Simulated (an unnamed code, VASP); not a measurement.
Two plane-wave programs on SrCl

Contents of INCAR:

```
ALGO     = Normal         # electronic algorithm
EDIFF    = 1E-7           # SCF threshold, eV
EDIFFG   = -0.04          # ionic threshold
ENCUT    = 600            # plane-wave cutoff, eV
GGA      = PE             # functional
IBRION   = 2              # ionic algorithm
ISIF     = 3              # what is computed and relaxed
ISMEAR   = 0              # smearing method
LASPH    = T              # aspherical terms in the spheres
LCHARG   = F              # write CHGCAR
LREAL    = F              # projectors in reciprocal space
LWAVE    = F              # write WAVECAR
NELM     = 80             # most SCF steps
NSW      = 90             # ionic steps
PREC     = Accurate       # precision mode
SIGMA    = 0.1            # smearing width, eV
```

The input KPOINTS:

```
k-points
0
Gamma
  6 6 6
```

File POSCAR:

```
SrCl
1.0
    0.0000000000      3.0803912800      3.0803912800
    3.0803912800      0.0000000000      3.0803912800
    3.0803912800      3.0803912800      0.0000000000
Sr Cl
1 1
Direct
    0.0000000000      0.0000000000      0.0000000000
    0.2500000000      0.2500000000      0.2500000000
```

Input for the unnamed code:

```yaml
crystal:
  lattice:
    - [0.0, 3.08039128, 3.08039128]
    - [3.08039128, 0.0, 3.08039128]
    - [3.08039128, 3.08039128, 0.0]
  atoms:
    - { symbol: Sr, position: [0.0, 0.0, 0.0] }
    - { symbol: Cl, position: [0.25, 0.25, 0.25] }
basis:
  ecutwfc: 420
kpoints:
  mp_grid: { grid: [6, 6, 6] }
hamiltonian:
  xc: pbe
scf:
  occupations: { method: gaussian, width: 0.1 }
  lower_state_search: "off"
output:
  forces: true
  stress: true
  eigenvalues: true
relax:
  adjacent_minimum: "off"
  f_tol: 0.04
  max_steps: 70
  cell: { stress_tol: 0.4 }
```

Change from the starting cell: species swapped into the HgS type (F-43m, No. 216).

Alike in both runs: task relaxation of cell and atoms; functional PBE; k mesh 6 × 6 × 6; occupations gaussian, width 0.1 eV; no spin polarisation.

|  | VASP | unnamed code |
| --- | --- | --- |
| version | VASP 6.6.1 | unnamed code |
| potentials or method | VASP PAW PBE potentials, release 64 (Sr_sv, Cl), cutoff 600 eV | scalar-relativistic, plane waves, PAW |
| valence electrons in the cell | 17 | 17 |

```tsv
	VASP	unnamed code	unnamed code less VASP
gap on the k mesh at the Fermi level, each at its own relaxed structure (eV)	none	none	-
relaxed volume (Å³/atom)	40.69	40.70	+0.008
relaxed cell length with the largest relative difference (Å)	4.864	4.865	+0.0003
```

A gap of «none» marks a metal or a gap that the smearing closes.

Noted on VASP's run: the volume moved by over 15 %.

Run times:

- unnamed code: 6.6 s of wall time on 1 thread of an Intel Xeon 6975P-C (Granite Rapids), started by `dft run input.yaml --threads 1 --pin off --max-ram 2560MiB --backend cpu --events-out ev --progress --plain --runs-dir out`.

Each time is that of a single run on a host shared with other jobs, which can slow it. The unnamed code's time covers its whole relaxation, of 5 steps. The unnamed code was a development build. These times show the scale of the cost.
